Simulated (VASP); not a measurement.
Set up this calculation in VASP 6.6.1, as the native input.

* Task: single point
* Functional: PBE
* Dispersion: D3(BJ)
* Potentials or basis: VASP PAW PBE potentials, release 64 (Nb_sv, H)
* Cutoff: 520 eV
* k mesh: 3 × 3 × 3
* Occupations: fermi-dirac, width 0.15 eV
* Spin: no spin polarisation
* Dipole correction: no
* Further INCAR settings: LREAL = Auto; ALGO = Normal; EDIFF = 1e-06; NBANDS = 118

The structure of Nb16H (a cell with a defect) lies in POSCAR:

```
Nb16H
1.0
    6.6000000000      0.0000000000      0.0000000000
    0.0000000000      6.6000000000      0.0000000000
    0.0000000000      0.0000000000      6.6000000000
Nb H
16 1
Direct
    0.0002739394     -0.0012478788     -0.0001742424
    0.4944109091     -0.0075493939     -0.0001640909
    0.0002865152      0.5006015152     -0.0001737879
    0.0021453030     -0.0003268182      0.4998187879
    0.2496922727      0.2496709091      0.2507574242
    0.4944718182      0.5068215152     -0.0001642424
    0.5014610606     -0.0000174242      0.4998353030
    0.7555237879      0.2496910606      0.2569892424
    0.0021546970      0.4997224242      0.4998192424
    0.2478265152      0.7496577273      0.2498639394
    0.2496983333      0.2496704545      0.7489004545
    0.5014851515      0.4993828788      0.4998363636
    0.7484980303      0.7496895455      0.2495284848
    0.7555553030      0.2496912121      0.7426269697
    0.2478309091      0.7496572727      0.7498159091
    0.7485107576      0.7496884848      0.7501357576
    0.6249548485      0.2495692424     -0.0002240909
```

The input as run:

INCAR

```
  ALGO = Normal
  EDIFF = 1E-6
  ENCUT = 520
  GGA = PE
  ISIF = 2
  ISMEAR = -1
  IVDW = 12
  LASPH = T
  LCHARG = F
  LREAL = Auto
  LWAVE = F
  NBANDS = 118
  NELM = 60
  PREC = Accurate
  SIGMA = 0.15
```

KPOINTS

```
k-points
0
Gamma
  3 3 3
```

Potentials or basis: VASP PAW PBE potentials, release 64 (Nb_sv, H).

Launch:

```sh
$ cat potpaw_PBE.64/Nb_sv/POTCAR potpaw_PBE.64/H/POTCAR > POTCAR
$ mpirun -np 1 vasp_std > vasp.out
```

Results of the run:

* Pressure: -3.8 GPa
* Largest force: 0.005 eV/Å
* Band gap on the k mesh: zero (an odd number of electrons rules out a gap without spin polarisation)
* Dispersion energy per atom: -0.707 eV

It took 21 min on 1 thread of Intel Xeon 8481C (shared host), peak memory 0.53 GiB.
